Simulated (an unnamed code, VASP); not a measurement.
**Ta2N: VASP beside the unnamed code**

```
Ta N
1.0
     3.07086    0.00000    0.00000
    -1.53543    2.65944    0.00000
     0.00000    0.00000   22.21404
Ta N
4 2
Direct
  0.33333 0.66667 0.30868
  0.66667 0.33333 0.20257
  0.16667 0.66667 0.58810
  0.50000 0.33333 0.48199
  0.00000 0.00000 0.25563
  0.83333 0.00000 0.53505
```

Alike in both runs: task single point; functional PBE; dispersion D3(BJ); k mesh 12 × 12 × 1; occupations gaussian, width 0.1 eV; no spin polarisation.

```csv
,VASP,unnamed code
version,VASP 6.6.1,unnamed code
potentials or method,"VASP PAW PBE potentials, release 64 (Ta_pv, N)","scalar-relativistic, plane waves, PAW"
plane-wave cutoff (eV),520,420
valence electrons in the cell,54,62
```

```tsv
	VASP	unnamed code	unnamed code less VASP
gap on the k mesh at the Fermi level (eV)	none	none	-
rms of the force components (eV/Å)	0.489	0.473	-0.0162
```

A gap of «none» marks a metal or a gap that the smearing closes. VASP's potentials hold 54 valence electrons a cell and the unnamed code's 62, so a difference there can come from the potentials and not from the codes.

Spin-orbit coupling is off throughout.

Time and hardware:

- unnamed code: 44 s of wall time on 1 thread of an Arm Neoverse V2, started by `dft run input.yaml --threads 1 --pin off --max-ram 3072MiB --backend cpu --events-out ev --progress --plain --runs-dir out`.

Each run was timed once on a shared host, so it is rough. A run may also have computed things that aren't shown. The unnamed code was a development build. These times show the scale of the cost.
